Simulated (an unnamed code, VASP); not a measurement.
## ZrS2: VASP beside the unnamed code

File INCAR:

```
SYSTEM = ZrS2
PREC = Accurate ; ENCUT = 400
EDIFF = 1E-6 ; ISMEAR = 0
SIGMA = 0.02 ; LREAL = .FALSE.
LASPH = .TRUE. ; NELM = 120
ALGO = Normal ; ISIF = 2
LWAVE = .FALSE. ; LCHARG = .TRUE.
LDIPOL = .TRUE. ; IDIPOL = 3
DIPOL = 0.5 0.5 0.500 ; GGA = PE
IVDW = 12 ; LELF = .TRUE.
LVHAR = .TRUE. ; LVACPOTAV = .TRUE.
NBANDS = 19 ; GGA_COMPAT = .FALSE.
NELMDL = -8
```

Contents of KPOINTS:

```
regular mesh
0
G
  9 9 1
  0 0 0
```

File POSCAR:

```
ZrS2
1.0
    3.5420000000      0.0000000000      0.0000000000
   -1.7710000000      3.0674619802      0.0000000000
    0.0000000000      0.0000000000     32.0000000000
Zr S
1 2
Direct
    0.0000000000      0.0000000000      0.5000000000
    0.3333333333      0.6666666667      0.5492343750
    0.3333333333      0.6666666667      0.4507656250
```

Input for the unnamed code:

```yaml
crystal:
  lattice:
    - [3.542, 0.0, 0.0]
    - [-1.771, 3.0674619802, 0.0]
    - [0.0, 0.0, 32.0]
  atoms:
    - { symbol: Zr, position: [0.0, 0.0, 0.5] }
    - { symbol: S, position: [0.3333333333, 0.6666666667, 0.549234375] }
    - { symbol: S, position: [0.3333333333, 0.6666666667, 0.450765625] }
  periodic: [true, true, false]
basis:
  ecutwfc: 420
kpoints:
  mp_grid: { grid: [9, 9, 1] }
hamiltonian:
  xc: pbe
  pseudopotentials: { kind: paw, paw: { folder: soft_1 } }
  dispersion: d3bj
scf:
  occupations: { method: gaussian, width: 0.02 }
output:
  forces: true
  stress: true
  eigenvalues: true
```

Alike in both runs: task single point; functional PBE; dispersion D3(BJ); k mesh 9 × 9 × 1; occupations gaussian, width 0.02 eV; no spin polarisation.

```csv
,VASP,unnamed code
version,VASP 6.6.1,unnamed code
potentials or method,"VASP PAW PBE potentials, release 64 (Zr_sv, S), cutoff 400 eV","scalar-relativistic, plane waves, PAW"
valence electrons in the cell,24,24
```

```csv
,VASP,unnamed code,unnamed code less VASP
gap on the k mesh at the Fermi level (eV),1.03,1.02,-0.007
least direct gap on the mesh (eV),1.27,1.26,-0.009
```

Cost of the runs:

- unnamed code: 6.5 s of wall time on 1 thread of an AMD EPYC 7R43 (Zen 3), started by `dft run input.yaml --threads 1 --pin off --max-ram 3072MiB --backend cpu --events-out ev --progress --plain --runs-dir out`.

Each run was timed once on a shared host, so it is rough. A time includes anything else that the run computed. The unnamed code was a development build. These times show the scale of the cost.
